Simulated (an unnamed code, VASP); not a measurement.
# One calculation of Bi4Te5, two programs

```
CELL_PARAMETERS angstrom
4.38084 0.00000 0.00000
-2.19042 3.79392 0.00000
0.00000 0.00000 31.18304
ATOMIC_POSITIONS crystal
Bi 0.33333 0.66667 0.25335
Bi 0.33333 0.66667 0.43604
Bi 0.00000 0.00000 0.56396
Bi 0.00000 0.00000 0.74665
Te 0.66667 0.33333 0.30473
Te 0.00000 0.00000 0.37985
Te 0.66667 0.33333 0.50000
Te 0.33333 0.66667 0.62015
Te 0.66667 0.33333 0.69527
```

Alike in both runs: functional PBEsol; k mesh 9 × 9 × 1; occupations gaussian, width 0.05 eV; no spin polarisation.

The unnamed code relaxed the structure, and its values are those at the end. VASP's run is a single point on that final structure, the one shown.

```csv
,VASP,unnamed code
version,VASP 6.6.1,unnamed code
potentials or method,"VASP PAW PBE potentials, release 64 (Bi_d, Te)","scalar-relativistic, plane waves, PAW"
plane-wave cutoff (eV),520,420
valence electrons in the cell,90,140
```

|  | VASP | unnamed code | unnamed code less VASP |
| --- | --- | --- | --- |
| gap on the k mesh at the Fermi level (eV) | none | none | - |
| rms of the force components (eV/Å) | 0.007 | 0.001 | -0.0063 |

VASP's potentials were made for PBE, not for PBEsol. A gap of «none» marks a metal or a gap that the smearing closes. VASP's potentials hold 90 valence electrons a cell and the unnamed code's 140, so a difference there can come from the potentials and not from the codes.

Spin-orbit coupling is off throughout.

How long it took:

- unnamed code: 10 min of wall time on 1 thread of an Intel Xeon at 2.5 GHz (Skylake/Cascade Lake), started by `dft run input.yaml --threads 1 --pin off --max-ram 2560MiB --backend cpu --events-out ev --progress --plain --runs-dir out`.

Each time is that of a single run on a host shared with other jobs, which can slow it. The unnamed code's time covers its whole relaxation, of 6 steps. The unnamed code was a development build.
